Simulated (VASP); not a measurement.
# NbGa2N2 (P4/mmm) in VASP: relaxation of cell and atoms with PBE

Aim: the relaxation of cell and atoms of NbGa2N2 with PBE.

Everything below comes from runs of VASP 6.6.1. Logs are shortened: lines on timing, memory, paths and dates and some standing lists are left out, and cuts for length are marked.

### 1 The cell of the first run

Symmetry: P4/mmm, No. 123, tetragonal system. The conventional cell has a = 4.178 Å, b = 4.178 Å, c = 4.135 Å, α = 90.00°, β = 90.00°, γ = 90.00°. Nb (site symmetry 4/mmm) has 2 Ga at 2.07 Å and 4 N at 2.09 Å within 2.7 Å. Within 2.7 Å of Ga (site symmetry 4/mmm) lie 2 Nb at 2.07 Å. Within 2.8 Å of Ga (site symmetry 4/mmm) lie 4 N at 2.09 Å. N (site symmetry mmm) has 2 Nb at 2.09 Å and 2 Ga at 2.09 Å within 2.8 Å.

The cell was generated, and may not be a known phase.

### 2 Relaxation of cell and atoms, PBE

INCAR reads:

```
PREC = Accurate
ENCUT = 1330
EDIFF = 1E-7
ISMEAR = 0
SIGMA = 0.1
LREAL = F
LASPH = T
NELM = 120
ALGO = Normal
ISIF = 3
LWAVE = F
LCHARG = F
GGA = PE
IBRION = 2
NSW = 90
EDIFFG = -0.04
GGA_COMPAT = F
NELMIN = 4
```

KPOINTS reads:

```
regular mesh
0
Gamma
  4 4 4
```

POSCAR reads:

```
NbGa2N2
1.0
    4.1777606600      0.0000000000      0.0000000000
    0.0000000000      4.1777606600      0.0000000000
    0.0000000000      0.0000000000      4.1354412300
Nb Ga N
1 2 2
Direct
    0.5000000000      0.5000000000      0.0000000000
    0.5000000000      0.5000000000      0.5000000000
    0.0000000000      0.0000000000      0.0000000000
    0.0000000000      0.5000000000      0.0000000000
    0.5000000000      0.0000000000      0.0000000000
```

Potentials or basis: VASP PAW PBE potentials, release 64 (Nb_sv, Ga_d, N_h).

Run with:

```sh
$ cat potpaw_PBE.64/Nb_sv/POTCAR potpaw_PBE.64/Ga_d/POTCAR potpaw_PBE.64/N_h/POTCAR > POTCAR
$ mpirun -np 1 vasp_std > vasp.out
```

OUTCAR:

```text
PREC = Accurate
   ENCUT = 1330
   EDIFF = 1E-7
   ISMEAR = 0
   LREAL = F
   LASPH = T
   NELM = 120
   ISIF = 3
   GGA = PE
   IBRION = 2
   NSW = 90
   EDIFFG = -0.04
   NELMIN = 4

 ion  position               nearest neighbor table
   1  0.500  0.500  0.000-   2 2.07   2 2.07   5 2.09   4 2.09   5 2.09   4 2.09   3 2.95   3 2.95
                             3 2.95   3 2.95
   2  0.500  0.500  0.500-   1 2.07   1 2.07
   3  0.000  0.000  0.000-   4 2.09   5 2.09   4 2.09   5 2.09   1 2.95   1 2.95   1 2.95   1 2.95

   4  0.000  0.500  0.000-   1 2.09   3 2.09   3 2.09   1 2.09
   5  0.500  0.000  0.000-   1 2.09   3 2.09   1 2.09   3 2.09

  LATTYP: Found a simple tetragonal cell.
 ALAT       =     4.1777606600
 C/A-ratio  =     0.9898703077

  Lattice vectors:

 A1 = (   4.1777606600,   0.0000000000,   0.0000000000)
 A2 = (   0.0000000000,   4.1777606600,   0.0000000000)
 A3 = (   0.0000000000,   0.0000000000,   4.1354412300)

Analysis of symmetry for initial positions (statically):
=====================================================================
 Subroutine PRICEL returns:
 Original cell was already a primitive cell.

 Routine SETGRP: Setting up the symmetry group for a
 simple tetragonal supercell.

 Subroutine GETGRP returns: Found 16 space group operations
 (whereof 16 operations were pure point group operations)
 out of a pool of 16 trial point group operations.

The static configuration has the point symmetry D_4h.

Analysis of symmetry for dynamics (positions and initial velocities):
=====================================================================
 Subroutine PRICEL returns:
 Original cell was already a primitive cell.

 Routine SETGRP: Setting up the symmetry group for a
 simple tetragonal supercell.

 Subroutine GETGRP returns: Found 16 space group operations
 (whereof 16 operations were pure point group operations)
 out of a pool of 16 trial point group operations.

The dynamic configuration has the point symmetry D_4h.

 Subroutine INISYM returns: Found 16 space group operations
 (whereof 16 operations are pure point group operations),
 and found     1 'primitive' translations

----------------------------------------------------------------------------------------

                                     Primitive cell

  volume of cell :      72.1787

  direct lattice vectors                    reciprocal lattice vectors
     4.177760660  0.000000000  0.000000000     0.239362683  0.000000000  0.000000000
     0.000000000  4.177760660  0.000000000     0.000000000  0.239362683  0.000000000
     0.000000000  0.000000000  4.135441230     0.000000000  0.000000000  0.241812166

  length of vectors
     4.177760660  4.177760660  4.135441230     0.239362683  0.239362683  0.241812166

  position of ions in fractional coordinates (direct lattice)
     0.500000000  0.500000000  0.000000000
     0.500000000  0.500000000  0.500000000
     0.000000000  0.000000000  0.000000000
     0.000000000  0.500000000  0.000000000
     0.500000000  0.000000000  0.000000000

  ion indices of the primitive-cell ions
   primitive index   ion index
                 1           1
                 2           2
                 3           3
                 4           4
                 5           5

----------------------------------------------------------------------------------------

 KPOINTS: regular mesh

Automatic generation of k-mesh.
 Grid dimensions read from file:
 generate k-points for:    4    4    4

 Generating k-lattice:

  Cartesian coordinates                     Fractional coordinates (reciprocal lattice)
     0.059840671  0.000000000  0.000000000     0.250000000  0.000000000  0.000000000
     0.000000000  0.059840671  0.000000000     0.000000000  0.250000000  0.000000000
     0.000000000  0.000000000  0.060453041     0.000000000  0.000000000  0.250000000

  Length of vectors
     0.059840671  0.059840671  0.060453041

  Shift w.r.t. Gamma in fractional coordinates (k-lattice)
     0.000000000  0.000000000  0.000000000

 Subroutine IBZKPT returns following result:
 ===========================================

 Found     18 irreducible k-points:

 Following reciprocal coordinates:
            Coordinates               Weight
  0.000000  0.000000  0.000000      1.000000
  0.250000  0.000000  0.000000      4.000000
  0.500000  0.000000  0.000000      2.000000
  0.250000  0.250000  0.000000      4.000000
  0.500000  0.250000  0.000000      4.000000
  0.500000  0.500000  0.000000      1.000000
[... 10 lines left out ...]
  0.500000  0.250000  0.500000      4.000000
  0.500000  0.500000  0.500000      1.000000
   k-points           NKPTS =     18   k-points in BZ     NKDIM =     18   number of bands    NBANDS=     29
   number of dos      NEDOS =    301   number of ions     NIONS =      5
   total plane-waves  NPLWV = 125000
   dimension x,y,z NGX =    50 NGY =   50 NGZ =   50
   dimension x,y,z NGXF=   100 NGYF=  100 NGZF=  100
   ions per type =               1   2   2
   NGX,Y,Z   is equivalent  to a cutoff of  19.90, 19.90, 20.10 a.u.
   NGXF,Y,Z  is equivalent  to a cutoff of  39.79, 39.79, 40.20 a.u.
 SYSTEM =  unknown system
   PREC   = accura    normal or accurate (medium, high low for compatibility)
   ISTART =      0    job   : 0-new  1-cont  2-samecut
   ICHARG =      2    charge: 1-file 2-atom 10-const
   ISPIN  =      1    spin polarized calculation?
   LNONCOLLINEAR =      F non collinear calculations
   LSORBIT =      F    spin-orbit coupling
   LASPH  =      T    aspherical Exc in radial PAW
   ENCUT  = 1330.0 eV  97.75 Ry    9.89 a.u.  12.42 12.42 12.30*2*pi/ulx,y,z
   NELM   =    120;   NELMIN=  4; NELMDL= -5     # of ELM steps
   EDIFF  = 0.1E-06   stopping-criterion for ELM
   LREAL  =      F    real-space projection
   EDIFFG = -.4E-01   stopping-criterion for IOM
   NSW    =     90    number of steps for IOM
   IBRION =      2    ionic relax: 0-MD 1-quasi-New 2-CG
   NFREE  =      1    steps in history (QN), initial steepest desc. (CG)
   ISIF   =      3    stress and relaxation
   ISYM   =      2    0-nonsym 1-usesym 2-fastsym
   POTIM  = 0.5000    time-step for ionic-motion
   TEBEG  =    0.0;   TEEND  =   0.0 temperature during run
   PSTRESS=    0.0 pullay stress
   NELECT =      49.0000    total number of electrons
   NUPDOWN=      -1.0000    fix difference up-down
   EMIN   =  10.00;   EMAX   =-10.00  energy-range for DOS
   EFERMI =   0.00;   METHOD = LEGACY
   ISMEAR =     0;   SIGMA  =   0.10  broadening in eV -4-tet -1-fermi 0-gaus
   EFERMI_NEDOS =   21; number of points for ismear=-14 and -15
   IALGO  =     38    algorithm
   IMIX   =      4    mixing-type and parameters
     AMIX     =   0.40;   BMIX     =  1.00
     AMIX_MAG =   1.60;   BMIX_MAG =  1.00
  volume/ion in A,a.u.               =      14.44        97.42
  Fermi-wavevector in a.u.,A,eV,Ry     =   1.438811  2.718959 28.166485  2.070178
  Thomas-Fermi vector in A             =   2.557737
   LORBIT       =      0    0 simple, 1 ext, 2 COOP (PROOUT), +10 PAW based schemes
   GGA     = PE    functional components
   LHFCALC =     F    Hartree Fock is set to
   AEXX    =    0.0000 exact exchange contribution
   IVDW    =     0    specifies the selected vdW correction
   LEPSILON=     F    determine dielectric tensor
   LRPA    =     F    only Hartree local field effects (RPA)
 conjugate gradient relaxation of ions
 non-spin polarized calculation
 Gauss-broadening in eV      SIGMA  =   0.10
  energy-cutoff  :     1330.00
  volume of cell :       72.18
 maximum number of plane-waves:      8025
 NGX is ok and might be reduce to    50

--------------------------------------- Ionic step        1  -------------------------------------------

 number of electron      48.9999998 magnetization

 Free energy of the ion-electron system (eV)
  ---------------------------------------------------
  ext. energy  EPLUGINS =         0.00000000
  ---------------------------------------------------
  free energy    TOTEN  =       -27.08768913 eV

  energy without entropy =      -27.06952168  energy(sigma->0) =      -27.07860540

 E-fermi :   7.3066     XC(G=0): -11.0478

 val. band max:        7.2880764051   @ k =   0.2500   0.2500   0.2500
 cond. band min:       7.4994603880   @ k =   0.5000   0.2500   0.5000
 fundamental gap:      0.2113839829
 Fermi energy:         7.3066064543

 k-point     1 :       0.0000    0.0000    0.0000
  band No.  band energies     occupation
      1     -47.7608      2.00000
      2     -24.5219      2.00000
      3     -23.9460      2.00000
      4     -23.9460      2.00000
      5      -9.5720      2.00000
      6      -9.3017      2.00000
[... 675 lines left out ...]
  FREE ENERGIE OF THE ION-ELECTRON SYSTEM (eV)
  ---------------------------------------------------
  free  energy   TOTEN  =       -31.6080575788 eV

  energy  without entropy=      -31.5893879078  energy(sigma->0) =      -31.59872274

 E-fermi :   4.4276     XC(G=0):  -9.4004

 val. band max:        4.4227127315   @ k =   0.2500   0.0000   0.0000
 cond. band min:       4.5089360630   @ k =   0.2500   0.2500   0.5000
 fundamental gap:      0.0862233315
 Fermi energy:         4.4275812445

 k-point     1 :       0.0000    0.0000    0.0000
  band No.  band energies     occupation
      1     -50.9596      2.00000
      2     -27.1263      2.00000
      3     -27.1263      2.00000
      4     -26.9118      2.00000
      5     -11.7955      2.00000
      6     -11.6931      2.00000
[... 565 lines left out ...]
     28       6.4164      0.00000
     29       7.5334      0.00000

[... ionic steps 4 to 7 ...]

--------------------------------------- Ionic step        8  -------------------------------------------

 number of electron      48.9999994 magnetization

------------------------ aborting loop because EDIFF is reached ----------------------------------------

  FORCE on cell =-STRESS in cart. coord.  units (eV):
  Direction    XX          YY          ZZ          XY          YZ          ZX
  --------------------------------------------------------------------------------------
  -------------------------------------------------------------------------------------
  Total        0.1521243      0.1521243      0.5579665      0.0000000      0.0000000      0.0000000
  in kB        2.5519576      2.5519576      9.3601527      0.0000000      0.0000000      0.0000000
  external PRESSURE =       4.8213559 kB  Pullay stress =       0.0000000 kB
[... 63 lines left out ...]
  energy  without entropy=      -31.6987285828  energy(sigma->0) =      -31.70848734

--------------------------------------- Ionic step       10  -------------------------------------------

 number of electron      48.9999992 magnetization

 Free energy of the ion-electron system (eV)
  ---------------------------------------------------
  ext. energy  EPLUGINS =         0.00000000
  ---------------------------------------------------
  free energy    TOTEN  =       -31.71878423 eV

  energy without entropy =      -31.69896108  energy(sigma->0) =      -31.70887266

 E-fermi :   4.7166     XC(G=0):  -9.5196

 val. band max:        4.7130832495   @ k =   0.2500   0.2500   0.2500
 cond. band min:       4.7732345841   @ k =   0.2500   0.0000   0.0000
 fundamental gap:      0.0601513346
 Fermi energy:         4.7165884091

 k-point     1 :       0.0000    0.0000    0.0000
  band No.  band energies     occupation
      1     -50.6472      2.00000
      2     -26.8701      2.00000
      3     -26.8701      2.00000
      4     -26.5981      2.00000
      5     -11.9255      2.00000
      6     -11.7805      2.00000
[... 597 lines left out ...]
  FREE ENERGIE OF THE ION-ELECTRON SYSTEM (eV)
  ---------------------------------------------------
  free  energy   TOTEN  =       -31.7187842329 eV

  energy  without entropy=      -31.6989610810  energy(sigma->0) =      -31.70887266

 reached required accuracy - stopping structural energy minimisation
```

It took 12 min on 1 thread of Intel Xeon 6975P-C (Granite Rapids), shared host; peak memory 0.49 GiB.

Results:

```yaml
Free_energy: -31.7188 eV
Relaxed_volume: 19.28 Å³/atom
Relaxed_cell: a = 4.180 Å, b = 4.180 Å, c = 5.517 Å, α = 90.00°, β = 90.00°, γ = 90.00°
Space_group_after_relaxing_to_0.1_Å: P4/mmm (No. 123)
Energy_gained_by_relaxing: 926.2 meV/atom
Ionic_steps: 10
Pressure_after_relaxing: 0.1 GPa
Band_gap_on_the_k_mesh: zero (an odd number of electrons rules out a gap without spin polarisation)
```

The path:
```csv
step,energy change (eV),largest force (eV/Å),pressure (GPa),volume (Å³)
1,0.0000,0.0000,35.67,72.18
2,-4.3731,0.0000,-7.26,107.50
3,-4.5204,0.0000,-1.57,95.33
4,-4.5485,0.0000,-4.16,99.75
5,-4.5521,0.0000,-3.75,98.89
6,-4.5923,0.0000,3.70,93.37
7,-4.6285,0.0000,0.38,95.57
8,-4.6285,0.0000,0.48,95.51
9,-4.6306,0.0000,0.21,95.98
10,-4.6311,0.0000,0.06,96.39
```

Final structure:
```yaml
crystal:
  lattice:
    - [4.17983, 0.00000, 0.00000]
    - [0.00000, 4.17983, 0.00000]
    - [0.00000, 0.00000, 5.51721]
  atoms:
    - { symbol: Nb, position: [0.50000, 0.50000, 0.00000] }
    - { symbol: Ga, position: [0.50000, 0.50000, 0.50000] }
    - { symbol: Ga, position: [0.00000, 0.00000, 0.00000] }
    - { symbol: N, position: [0.00000, 0.50000, 0.00000] }
    - { symbol: N, position: [0.50000, 0.00000, 0.00000] }
```

Caveat: the k points lie up to 0.38 Å⁻¹ apart in the final cell, too coarse for converged energies and pressures of a metal; the volume moved by over 15 % at a fixed basis, so the end points are rough.

The gap in the log of VASP goes by the Fermi energy; the results here count the filled bands.